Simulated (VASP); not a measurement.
Wanted: the native input for a VASP 6.6.1 run.

* Task: single point
* Functional: PBEsol
* Dispersion: D4
* Potentials or basis: VASP PAW PBE potentials, release 64 (C)
* Cutoff: 520 eV
* k mesh: 6 × 6 × 1
* Occupations: gaussian, width 0.04 eV
* Spin: no spin polarisation
* Dipole correction: yes
* Further INCAR settings: ALGO = Normal; EDIFF = 1e-06; NBANDS = 41; NELMDL = -8

The structure of C lies in POSCAR:

```
C
1.0
    6.1421700958      2.1277101349      0.0000000000
   -4.9137360766      4.2554202698      0.0000000000
    0.0000000000      0.0000000000     21.9912758565
C
14
Direct
    0.0960031564      0.1189548205      0.6447576873
    0.2382095934      0.5463908883      0.6412397380
    0.3810451795      0.9770483359      0.6447576873
    0.5229516641      0.4039968436      0.6447576873
    0.6666666667      0.8333333333      0.6438068622
    0.8081812949      0.2617904066      0.6412397380
    0.9536091117      0.6918187051      0.6412397380
    0.1436523080      0.9277133154      0.6471402309
    0.2840610074      0.3563476920      0.6471402309
    0.4294343132      0.7869705064      0.6396840570
    0.5722866846      0.2159389926      0.6471402309
    0.7130294936      0.6424638069      0.6396840570
    0.8575361931      0.0705656868      0.6396840570
    0.0000000000      0.5000000000      0.6379254789
```

The input as run:

INCAR

```
SYSTEM = C
PREC     = Accurate       ! precision mode
ENCUT    = 520            ! plane-wave cutoff, eV
EDIFF    = 1E-6           ! SCF threshold, eV
ISMEAR   = 0              ! smearing method
SIGMA    = 0.04           ! smearing width, eV
LREAL    = .FALSE.        ! projectors in reciprocal space
LASPH    = .TRUE.         ! aspherical terms in the spheres
NELM     = 120            ! most SCF steps
ALGO     = Normal         ! electronic algorithm
ISIF     = 2              ! what is computed and relaxed
LWAVE    = .FALSE.        ! write WAVECAR
LCHARG   = .FALSE.        ! write CHGCAR
LDIPOL   = .TRUE.       
IDIPOL   = 3            
DIPOL    = 0.5 0.5 0.643
GGA      = PS             ! functional
IVDW     = 13             ! dispersion correction
NBANDS   = 41             ! bands
GGA_COMPAT= .FALSE.      
NELMDL   = -8
```

KPOINTS

```
Automatic mesh
0
G
  6 6 1
  0 0 0
```

Potentials or basis: VASP PAW PBE potentials, release 64 (C).

The run is started by

```console
$ cat potpaw_PBE.64/C/POTCAR > POTCAR
$ mpirun -np 1 vasp_std > vasp.out
```

It gave:

```yaml
Largest_force: 1.472 eV/Å
Dispersion_energy_per_atom: -0.049 eV
```

Caveat: the PAW data sets were made with another functional, which shifts forces and pressure a little.

It took 14 min on 1 thread of Oxide Virtual Turin-like Processor, on a shared host, peak memory 0.78 GiB.
